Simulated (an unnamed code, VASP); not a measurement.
Al36H2N36O in VASP and in the unnamed code

```xyz
75
Lattice="9.3360 0.0000 0.0000 0.0000 9.9640 0.0000 0.0000 0.0000 21.7885" Properties=species:S:1:pos:R:3 pbc="T T T"
Al    1.5560    0.0000    2.5000
Al    0.0000    2.4910    3.3984
Al   -0.0010    0.0574    5.2132
Al    1.5724    2.5350    6.0847
Al    1.5491    0.0512    7.9506
Al    0.0197    2.6514    8.5508
Al    1.5560    4.9820    2.5000
Al    0.0000    7.4730    3.3984
Al   -0.0003    5.0218    5.2166
Al    1.5531    7.5351    6.0538
Al    1.5201    4.9928    7.9181
Al    0.0021    7.6518    8.5282
Al    4.6680    0.0000    2.5000
Al    3.1120    2.4910    3.3984
Al    3.1120    0.0536    5.2107
Al    4.6513    2.5346    6.0855
Al    4.6754    0.0509    7.9516
Al    3.1114    2.4831    8.8508
Al    4.6680    4.9820    2.5000
Al    3.1120    7.4730    3.3984
Al    3.1122    5.0337    5.2013
Al    4.6708    7.5356    6.0541
Al    4.7035    4.9931    7.9188
Al    3.1119    7.6875    8.4896
Al    7.7800    0.0000    2.5000
Al    6.2240    2.4910    3.3984
Al    6.2249    0.0575    5.2133
Al    7.7801    2.5447    6.0737
Al    7.7797    0.0265    7.9654
Al    6.2050    2.6534    8.5500
Al    7.7800    4.9820    2.5000
Al    6.2240    7.4730    3.3984
Al    6.2241    5.0218    5.2169
Al    7.7800    7.5301    6.0631
Al    7.7807    4.9928    7.9784
Al    6.2223    7.6497    8.5285
N     1.5560    1.8782    2.5000
N     0.0000    4.3692    3.3984
N     0.0037    1.9500    5.2368
N     1.5705    4.4385    6.0803
N     1.5719    1.9450    7.8941
N     0.0067    4.4192    8.7471
N     1.5560    6.8602    2.5000
N     0.0000    9.3512    3.3984
N    -0.0003    6.9166    5.2355
N     1.5551    9.4228    6.0693
N     1.5627    6.8923    7.9121
N     0.0040    9.4075    8.7267
N     4.6680    1.8782    2.5000
N     3.1120    4.3692    3.3984
N     3.1121    1.9404    5.2210
N     4.6533    4.4381    6.0811
N     4.6523    1.9451    7.8962
N     3.1120    4.4035    8.7458
N     4.6680    6.8602    2.5000
N     3.1120    9.3512    3.3984
N     3.1121    6.9243    5.2343
N     4.6689    9.4233    6.0697
N     4.6608    6.8922    7.9120
N     3.1119    9.4321    8.7180
N     7.7800    1.8782    2.5000
N     6.2240    4.3692    3.3984
N     6.2202    1.9500    5.2373
N     7.7801    4.4394    6.0852
N     7.7798    1.9287    7.9268
N     6.2179    4.4210    8.7472
N     7.7800    6.8602    2.5000
N     6.2240    9.3512    3.3984
N     6.2240    6.9166    5.2360
N     7.7800    9.4243    6.0733
N     7.7808    6.8974    7.9133
N     6.2203    9.4055    8.7263
O     3.1053    2.1452   10.5559
H     3.1050    1.1980   10.7606
H     3.1084    4.6701    9.7381
```

Alike in both runs: task single point; functional revPBE; dispersion D3(BJ); k mesh 1 × 1 × 1; occupations gaussian, width 0.03 eV; no spin polarisation.

|  | VASP | unnamed code |
| --- | --- | --- |
| version | VASP 6.6.1 | unnamed code |
| potentials or method | VASP PAW PBE potentials, release 64 (Al, N, O, H) | scalar-relativistic, plane waves, PAW |
| plane-wave cutoff (eV) | 520 | 420 |
| valence electrons in the cell | 296 | 296 |

```tsv
	VASP	unnamed code	unnamed code less VASP
rms of the force components (eV/Å)	0.570	0.567	-0.0024
```

VASP's potentials were made for PBE, not for revPBE.

The k mesh is coarse, so the values compare programs but aren't converged.

Run times:

- unnamed code: 2.3 s of wall time on 1 NVIDIA H100 GPU, with 4 threads of an AMD EPYC 7R13 (Zen 3).

Each time is that of a single run on a host shared with other jobs, which can slow it. A run may also have computed things that aren't shown. The unnamed code was a development build.
